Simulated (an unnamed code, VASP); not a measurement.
PbO3: VASP beside the unnamed code

Contents of INCAR:

```
PREC = Accurate
ENCUT = 600
EDIFF = 1E-6
ISMEAR = 0
SIGMA = 0.1
LREAL = False
LASPH = True
NELM = 100
ALGO = Fast
ISIF = 3
LWAVE = False
LCHARG = False
GGA = PE
IBRION = 2
NSW = 100
EDIFFG = -0.01
```

File KPOINTS:

```
regular mesh
0
Gamma
  20 20 20
```

Contents of POSCAR:

```
PbO3
1.0
   -1.6060816271      1.6060816271      4.5928901042
    1.6060816271     -1.6060816271      4.5928901042
    1.6060816271      1.6060816271     -4.5928901042
Pb O
1 3
Direct
    0.0000000000      0.0000000000      0.0000000000
    0.5000000000      0.5000000000      0.0000000000
    0.2500000000      0.7500000000      0.5000000000
    0.7500000000      0.2500000000      0.5000000000
```

Input for the unnamed code:

```yaml
crystal:
  lattice:
    - [-1.6060816271, 1.6060816271, 4.5928901042]
    - [1.6060816271, -1.6060816271, 4.5928901042]
    - [1.6060816271, 1.6060816271, -4.5928901042]
  atoms:
    - { symbol: Pb, position: [0.0, 0.0, 0.0] }
    - { symbol: O, position: [0.5, 0.5, 0.0] }
    - { symbol: O, position: [0.25, 0.75, 0.5] }
    - { symbol: O, position: [0.75, 0.25, 0.5] }
basis:
  ecutwfc: 420
kpoints:
  mp_grid: { grid: [20, 20, 20] }
hamiltonian:
  xc: pbe
scf:
  occupations: { method: gaussian, width: 0.1 }
output:
  forces: true
  stress: true
  eigenvalues: true
relax:
  adjacent_minimum: "off"
  f_tol: 0.01
  max_steps: 80
  cell: { stress_tol: 0.05 }
```

Alike in both runs: task relaxation of cell and atoms; functional PBE; k mesh 20 × 20 × 20; occupations gaussian, width 0.1 eV; no spin polarisation.

|  | VASP | unnamed code |
| --- | --- | --- |
| version | VASP 6.6.1 | unnamed code |
| potentials or method | VASP PAW PBE potentials, release 64 (Pb_d, O) | scalar-relativistic, plane waves, PAW |
| plane-wave cutoff (eV) | 600 | 420 |
| valence electrons in the cell | 32 | 32 |

The unnamed code gave:

| Property | Result |
| --- | --- |
| gap on the k mesh at the Fermi level, each at its own relaxed structure (eV) | none |
| relaxed volume (Å³/atom) | 11.79 |
| relaxed length of the cell vector where the two differ most in proportion (Å) | 5.105 |

Q: What did VASP give for the same quantities?

A: gap on the k mesh at the Fermi level, each at its own relaxed structure (eV): none; relaxed volume (Å³/atom): 11.75; relaxed length of the cell vector where the two differ most in proportion (Å): 5.093.

A gap of «none» marks a metal or a gap that the smearing closes.

Neither program's run includes spin-orbit coupling.

How long it took:

|  | VASP | unnamed code |
| --- | --- | --- |
| wall time | not given | 66 s |
| run on | 1 core | 1 thread |
| processor | virtual AMD Turin | AMD EPYC 9B45 (Zen 5) |
| launch command | `mpirun -np 1 vasp_std > vasp.out` | `dft run input.yaml --threads 1 --pin off --max-ram 2560MiB --backend cpu --events-out ev --progress --plain --runs-dir out` |

Each time is that of a single run on a host shared with other jobs, which can slow it. The unnamed code's time covers its whole relaxation, of 6 steps. The unnamed code was a development build.
